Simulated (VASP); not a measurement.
A run of VASP 6.6.1 is set up as follows.

File INCAR:

```
PREC = Accurate ; ENCUT = 520
EDIFF = 1E-6 ; ISMEAR = -1
SIGMA = 0.01 ; LREAL = Auto
LASPH = True ; NELM = 120
ALGO = Normal ; ISIF = 2
LWAVE = False ; LCHARG = False
GGA = PE ; NBANDS = 157
NELECT = 270.0 ; GGA_COMPAT = False
```

File KPOINTS:

```
Automatic mesh
0
Gamma
  1 1 1
```

Contents of POSCAR:

```
MgGa15N15
1.0
    6.4372426900      0.0000000000      0.0000000000
   -3.2186213500      5.5748157000      0.0000000000
    0.0000000000      0.0000000000     10.4870679900
Ga N Mg
15 15 1
Direct
    0.3345438780      0.1720693655      0.2478855866
    0.1832006417      0.3395174122      0.5025445630
    0.2980214578      0.1493342641      0.7508336942
    0.1569189222      0.3309420615      0.9964586870
    0.3402034153      0.6728023314      0.2508972005
    0.1986546596      0.8574609919      0.5114118651
    0.3179068128      0.6552526929      0.7541516854
    0.1617363765      0.8306414506      0.9989807456
    0.8483351858      0.1655582982      0.2462393686
    0.8018012740      0.1605489846      0.7454559280
    0.6551445932      0.3278822294      1.0057498445
    0.8513912432      0.6881418519      0.2491526709
    0.6796309598      0.8388801086      0.5026564150
    0.8159750957      0.6623058409      0.7593975750
    0.6568248103      0.8311815582      1.0003304079
    0.1749921201      0.3386228535      0.1810885561
    0.3256410912      0.1647310063      0.9358884685
    0.1389821336      0.3296342155      0.6894956729
    0.3450464505      0.6721339685      0.4385146548
    0.1784239719      0.8449768124      0.1840158757
    0.3266384588      0.6638255324      0.9372668328
    0.1338063222      0.8001344331      0.6992565517
    0.8701822577      0.1561996032      0.4272561219
    0.6734718087      0.3399475610      0.2003838444
    0.8193021660      0.1679895893      0.9354481166
    0.5033403619      0.2038562459      0.6062441863
    0.8767538709      0.7169393959      0.4324947644
    0.6693066980      0.8357754320      0.1844595650
    0.8220376797      0.6576940292      0.9445519004
    0.6534109033      0.8204927743      0.6900089717
    0.6981361697      0.3497895007      0.4553101977
```

Potentials or basis: VASP PAW PBE potentials, release 64 (Ga_d, N, Mg).

Command:

```bash
$ cat potpaw_PBE.64/Ga_d/POTCAR potpaw_PBE.64/N/POTCAR potpaw_PBE.64/Mg/POTCAR > POTCAR
$ mpirun -np 1 vasp_gam > vasp.out
```

Problem. What does it give for the largest force?

Solution. 0.022 eV/Å.

Forces in eV/Å, atoms in the order of the input:
```
Ga   0.002 -0.002  0.013
Ga  -0.001 -0.007 -0.005
Ga   0.002  0.010  0.002
Ga   0.003  0.006  0.000
Ga   0.002  0.003  0.000
Ga  -0.001  0.008 -0.006
Ga  -0.007 -0.002 -0.001
Ga   0.006 -0.001  0.002
Ga   0.006 -0.006  0.005
Ga  -0.007  0.010 -0.014
Ga  -0.001  0.003 -0.009
Ga   0.000  0.004  0.003
Ga   0.001  0.004 -0.003
Ga   0.011  0.003 -0.012
Ga  -0.003 -0.006  0.007
N   -0.003 -0.006 -0.002
N   -0.002  0.000 -0.003
N    0.006  0.002  0.001
N    0.016  0.004 -0.002
N   -0.003  0.001 -0.001
N    0.005  0.002 -0.003
N   -0.011 -0.016  0.011
N   -0.010 -0.002 -0.002
N   -0.002  0.000  0.008
N    0.001 -0.001  0.008
N    0.005 -0.003  0.010
N   -0.011 -0.008 -0.001
N   -0.001  0.002 -0.003
N   -0.002  0.000  0.005
N    0.000 -0.010 -0.003
Mg   0.000  0.008 -0.005
```

Caveat: the k points lie up to 1.13 Å⁻¹ apart, too coarse for converged energies, forces and pressures; the cell carries a net charge on a neutralising background, which shifts energy and pressure.

Timing: the PBE single point behind this (31 atoms in its input) took 3.2 min (wall time) on one MPI rank of Intel Xeon 8481C. The host was shared, so the time is rough.
